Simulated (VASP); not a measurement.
# BeS (R3m) in VASP: notebook, part 2 of 2

VASP 6.6.1.

## (6) Single point, r2SCAN (epitaxial 111 strain +3.0%)

The input, POSCAR:

```
BeS
1.0
   -0.0657638974      2.4415715199      2.4415715199
    2.4415715199     -0.0657638974      2.4415715199
    2.4415715199      2.4415715199     -0.0657638974
Be S
1 1
Direct
   -0.0011243167     -0.0011243167     -0.0011243167
    0.2511243167      0.2511243167      0.2511243167
```

The input, INCAR.step1:

```
PREC = Accurate
ENCUT = 520
ISMEAR = 0
SIGMA = 0.01
LREAL = F
LASPH = T
NELM = 60
NBANDS = 11
GGA = PE
ALGO = Normal
EDIFF = 1E-4
LWAVE = T
LCHARG = F
```

The input, INCAR.step2:

```
PREC = Accurate
ENCUT = 520
EDIFF = 1E-6
ISMEAR = 0
SIGMA = 0.01
LREAL = F
LASPH = T
NELM = 60
ALGO = Normal
ISIF = 2
LWAVE = F
LCHARG = F
METAGGA = R2SCAN
LMIXTAU = T
NBANDS = 11
ISTART = 1
```

The input, KPOINTS:

```
regular mesh
0
Gamma
  10 10 10
```

Potentials or basis: VASP PAW PBE potentials, release 64 (Be, S).

Command:

```bash
cat potpaw_PBE.64/Be/POTCAR potpaw_PBE.64/S/POTCAR > POTCAR
cp INCAR.step1 INCAR
mpirun -np 1 vasp_std > vasp.out
cp INCAR.step2 INCAR
mpirun -np 1 vasp_std > vasp.out
```

OUTCAR:

```text
PREC = Accurate
   ENCUT = 520
   EDIFF = 1E-6
   ISMEAR = 0
   LREAL = F
   LASPH = T
   NELM = 60
   ISIF = 2
   METAGGA = R2SCAN
   ISTART = 1

 ion  position               nearest neighbor table
   1  0.999  0.999  0.999-   2 2.10   2 2.16   2 2.16   2 2.16
   2  0.251  0.251  0.251-   1 2.10   1 2.16   1 2.16   1 2.16

  LATTYP: Found a trigonal (rhomboedric) cell.
 ALAT       =     3.4535297688
 COS(alpha) =     0.4728933894

  Lattice vectors:

 A1 = (  -0.0657638974,   2.4415715199,   2.4415715199)
 A2 = (   2.4415715199,  -0.0657638974,   2.4415715199)
 A3 = (   2.4415715199,   2.4415715199,  -0.0657638974)

Analysis of symmetry for initial positions (statically):
=====================================================================
 Subroutine PRICEL returns:
 Original cell was already a primitive cell.

 Routine SETGRP: Setting up the symmetry group for a
 trigonal (rhombohedral) supercell.

 Subroutine GETGRP returns: Found  6 space group operations
 (whereof  6 operations were pure point group operations)
 out of a pool of 12 trial point group operations.

The static configuration has the point symmetry C_3v.

Analysis of symmetry for dynamics (positions and initial velocities):
=====================================================================
 Subroutine PRICEL returns:
 Original cell was already a primitive cell.

 Routine SETGRP: Setting up the symmetry group for a
 trigonal (rhombohedral) supercell.

 Subroutine GETGRP returns: Found  6 space group operations
 (whereof  6 operations were pure point group operations)
 out of a pool of 12 trial point group operations.

The dynamic configuration has the point symmetry C_3v.

 Subroutine INISYM returns: Found  6 space group operations
 (whereof  6 operations are pure point group operations),
[... 119 lines left out ...]
  Thomas-Fermi vector in A             =   2.185414
   LORBIT       =      0    0 simple, 1 ext, 2 COOP (PROOUT), +10 PAW based schemes
   METAGGA = R2SCAN    functional components
   LHFCALC =     F    Hartree Fock is set to
   AEXX    =    0.0000 exact exchange contribution
   IVDW    =     0    specifies the selected vdW correction
   LEPSILON=     F    determine dielectric tensor
   LRPA    =     F    only Hartree local field effects (RPA)
 non-spin polarized calculation
 Gauss-broadening in eV      SIGMA  =   0.01
  energy-cutoff  :      520.00
  volume of cell :       30.29
 maximum number of plane-waves:       845
 NGX is ok and might be reduce to    28
   NGX = 13   NGY = 13   NGZ = 13

 number of electron       8.0000001 magnetization

 Free energy of the ion-electron system (eV)
  ---------------------------------------------------
  ext. energy  EPLUGINS =         0.00000000
  ---------------------------------------------------
  free energy    TOTEN  =       -14.75324230 eV

  energy without entropy =      -14.75324230  energy(sigma->0) =      -14.75324230

 E-fermi :   3.6252     XC(G=0):  -9.9252

 val. band max:        3.5208729537   @ k =   0.0000   0.0000   0.0000
 cond. band min:       7.0382197827   @ k =   0.5000   0.5000   0.0000
 fundamental gap:      3.5173468290
 Fermi energy:         3.6251589584

 k-point     1 :       0.0000    0.0000    0.0000
  band No.  band energies     occupation
      1     -10.5325      2.00000
      2       3.2859      2.00000
      3       3.2859      2.00000
      4       3.5209      2.00000
      5       9.2683      0.00000
      6       9.4792      0.00000
      7       9.4792      0.00000
      8      10.2604      0.00000
      9      16.6840      0.00000
     10      16.6840      0.00000
     11      18.7848      0.00000
[... 309 lines left out ...]
 k-point    24 :       0.4000    0.3000   -0.0000
  band No.  band energies     occupation
      1      -9.0206      2.00000
      2      -0.7149      2.00000
      3       0.9497      2.00000
      4       1.4508      2.00000
      5       8.0236      0.00000
      6       9.6745      0.00000
      7      13.9246      0.00000
      8      14.2753      0.00000
      9      17.5075      0.00000
     10      19.2386      0.00000
     11      20.8429      0.00000

 [... further k-points ...]

------------------------ aborting loop because EDIFF is reached ----------------------------------------

  FORCE on cell =-STRESS in cart. coord.  units (eV):
  Direction    XX          YY          ZZ          XY          YZ          ZX
  --------------------------------------------------------------------------------------
  -------------------------------------------------------------------------------------
  Total       -0.7579389     -0.7579389     -0.7579389      0.3966542      0.3966542      0.3966542
  in kB      -40.0967427    -40.0967427    -40.0967427     20.9839371     20.9839371     20.9839371
  external PRESSURE =     -40.0967427 kB  Pullay stress =       0.0000000 kB

 VOLUME and BASIS-vectors are now :
 -----------------------------------------------------------------------------
  energy-cutoff  :      520.00
  volume of cell :       30.29
      direct lattice vectors                 reciprocal lattice vectors
    -0.065763897  2.441571520  2.441571520    -0.196692594  0.202137173  0.202137173
     2.441571520 -0.065763897  2.441571520     0.202137173 -0.196692594  0.202137173
     2.441571520  2.441571520 -0.065763897     0.202137173  0.202137173 -0.196692594

 POSITION                                       TOTAL-FORCE (eV/Angst)
 -----------------------------------------------------------------------------------
      4.81196      4.81196      4.81196        -0.002812     -0.002812     -0.002812
      1.20976      1.20976      1.20976         0.002812      0.002812      0.002812
 -----------------------------------------------------------------------------------
    total drift:                               -0.000079     -0.000079     -0.000079

  FREE ENERGIE OF THE ION-ELECTRON SYSTEM (eV)
  ---------------------------------------------------
  free  energy   TOTEN  =       -14.7532423007 eV

  energy  without entropy=      -14.7532423007  energy(sigma->0) =      -14.75324230
```

OUTCAR.step1:

```text
PREC = Accurate
   ENCUT = 520
   ISMEAR = 0
   LREAL = F
   LASPH = T
[... 558 lines left out ...]
 -----------------------------------------------------------------------------------
      4.81196      4.81196      4.81196        -0.008609     -0.008609     -0.008609
      1.20976      1.20976      1.20976         0.008609      0.008609      0.008609
 -----------------------------------------------------------------------------------
    total drift:                                0.000569      0.000569      0.000569

  FREE ENERGIE OF THE ION-ELECTRON SYSTEM (eV)
  ---------------------------------------------------
  free  energy   TOTEN  =        -9.9827578810 eV

  energy  without entropy=       -9.9827578810  energy(sigma->0) =       -9.98275788
```

OSZICAR.step1:

```text
N       E                     dE             d eps       ncg     rms          rms(c)
DAV:   1     0.203046754156E+02    0.20305E+02   -0.37817E+03  2552   0.620E+02
DAV:   2    -0.891363295016E+01   -0.29218E+02   -0.28061E+02  3364   0.114E+02
DAV:   3    -0.101253534993E+02   -0.12117E+01   -0.12092E+01  3277   0.233E+01
DAV:   4    -0.101330365610E+02   -0.76831E-02   -0.76815E-02  3124   0.215E+00
DAV:   5    -0.101331054647E+02   -0.68904E-04   -0.68903E-04  3359   0.202E-01    0.523E+00
DAV:   6    -0.100125919090E+02    0.12051E+00   -0.13354E-01  2898   0.166E+00    0.358E+00
DAV:   7    -0.998128046882E+01    0.31311E-01   -0.10054E-01  3120   0.163E+00    0.109E+00
DAV:   8    -0.998267849027E+01   -0.13980E-02   -0.71021E-03  3326   0.426E-01    0.131E-01
DAV:   9    -0.998275788103E+01   -0.79391E-04   -0.51387E-04  3202   0.144E-01
   1 F= -.99827579E+01 E0= -.99827579E+01  d E =-.138587E-86
```

It took 1.7 min on 1 thread of Intel Xeon 6975P-C, shared host; peak memory 0.18 GiB.

Results:

```
Free energy            : -14.7532 eV
Pressure               : -4.0 GPa
Largest force          : 0.005 eV/Å
Band gap on the k mesh : 3.52 eV, indirect (least direct gap 5.75 eV)
```

Forces on the atoms (eV/Å):
```
Be  -0.003 -0.003 -0.003
S    0.003  0.003  0.003
```

Caveat: the cell differs from its parent crystal (epitaxial 111 strain +3.0%); the PAW data sets were made with another functional, which shifts forces and pressure a little. A k mesh can miss the band edges.

## (7) Summary

```csv
cell,gap on the mesh (eV),pressure (GPa)
"a = 3.437 Å, angles 58.8°, 2 atoms",3.43,3.7
"a = 3.440 Å, angles 59.4°, 2 atoms",3.52,2.0
"a = 3.446 Å, angles 60.6°, 2 atoms",3.57,-1.3
"a = 3.450 Å, angles 61.2°, 2 atoms",3.54,-2.7
"a = 3.454 Å, angles 61.8°, 2 atoms",3.52,-4.0
```

Alike in all rows: task single point; level r2SCAN; potentials or basis VASP PAW PBE potentials, release 64 (Be, S); no spin polarisation; k mesh 10 × 10 × 10; cutoff (eV) 520; smearing gaussian 0.01 eV.

Caveats: the PAW data sets were made with another functional, which shifts forces and pressure a little.

Absolute energies hang on the potentials; compare differences alone.
